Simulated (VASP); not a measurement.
TaSe2, 3 atoms in the cell. The cell holds a slab with vacuum, 3 atoms: a = 3.395 Å, b = 3.395 Å, c = 26.628 Å, α = 90.00°, β = 90.00°, γ = 120.00°. 

* Program: VASP 6.6.1
* Task: single point
* Functional: LDA
* Potentials or basis: VASP PAW LDA potentials, release 64 (Se, Ta_pv)
* Cutoff: 400 eV
* k mesh: 12 × 12 × 1
* Occupations: gaussian, width 0.05 eV
* Spin: no spin polarisation
* Dipole correction: yes
* Further INCAR settings: ALGO = Normal; EDIFF = 1e-06; NBANDS = 18; NELMDL = -8

Potentials or basis: VASP PAW LDA potentials, release 64 (Se, Ta_pv).

Launch:

```bash
$ cat potpaw_LDA.64/Se/POTCAR potpaw_LDA.64/Ta_pv/POTCAR > POTCAR
$ mpirun -np 1 vasp_std > vasp.out
```

Hardware: 1 thread of Intel(R) Xeon(R) Platinum 8259CL CPU @ 2.50GHz (Skylake/Cascade Lake), with other jobs on the host.

**Question.** Estimate the wall time of this run.

**Answer.** It took 2.1 min on 1 thread of Intel(R) Xeon(R) Platinum 8259CL CPU @ 2.50GHz (Skylake/Cascade Lake), on a shared host, peak memory 0.28 GiB. Counts: scf iterations 25, k points 19.
